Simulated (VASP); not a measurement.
Crystal: Si5Ge.

```
CELL_PARAMETERS angstrom
3.89757 0.00000 0.00000
-1.94878 3.37539 0.00000
0.00000 0.00000 9.54580
ATOMIC_POSITIONS crystal
Si 0.00000 0.00000 0.99604
Si 0.66667 0.33333 0.66652
Si 0.33333 0.66667 0.33742
Si 0.66667 0.33333 0.91493
Si 0.33333 0.66667 0.58500
Ge 0.00000 0.00000 0.25009
```

| Property | Result |
| --- | --- |
| Program | VASP 6.6.1 |
| Task | relaxation of cell and atoms |
| Functional | r2SCAN |
| Potentials or basis | VASP PAW PBE potentials, release 64 (Si, Ge_d) |
| Cutoff | 600 eV |
| k mesh | 12 × 12 × 4 |
| Occupations | fermi-dirac, width 0.02 eV |
| Spin | no spin polarisation |

At the start: pressure -1.8 GPa; volume 20.93 Å³/atom.

Task: How do energy, volume and symmetry change on relaxing?

Result: Over 8 steps the energy falls by 2.6 meV/atom and the volume is 20.49 Å³/atom (-2.1 %); space group P3m1 (No. 156, to 0.1 Å) before and after.

The path:
```
step  energy change (eV)  largest force (eV/Å)  pressure (GPa)  volume (Å³)
   1              0.0000                0.0665           -1.84       125.58
   2             -0.0080                0.0361            1.38       121.25
   3             -0.0153                0.0445            0.01       122.99
   4             -0.0153                0.0447           -0.02       123.05
   5             -0.0155                0.0190           -0.03       123.05
   6             -0.0155                0.0210           -0.03       123.05
   7             -0.0155                0.0218           -0.03       123.05
   8             -0.0155                0.0021            0.03       122.97
```

Final structure:
```yaml
crystal:
  lattice:
    - [3.87041, 0.00000, 0.00000]
    - [-1.93521, 3.35187, 0.00000]
    - [0.00000, 0.00000, 9.47861]
  atoms:
    - { symbol: Si, position: [0.00000, 0.00000, 0.99661] }
    - { symbol: Si, position: [0.66667, 0.33333, 0.66653] }
    - { symbol: Si, position: [0.33333, 0.66667, 0.33682] }
    - { symbol: Si, position: [0.66667, 0.33333, 0.91524] }
    - { symbol: Si, position: [0.33333, 0.66667, 0.58471] }
    - { symbol: Ge, position: [0.00000, 0.00000, 0.25009] }
```

Caveat: the PAW data sets were made with another functional, which shifts forces and pressure a little.

Run time: the r2SCAN cell relaxation behind this (6 atoms in its input) took 11 min (wall time) on 4 MPI ranks of Intel Xeon 6975P-C (Granite Rapids). The command was `mpirun -np 4 vasp_std > vasp.out`. The host was shared with other jobs.
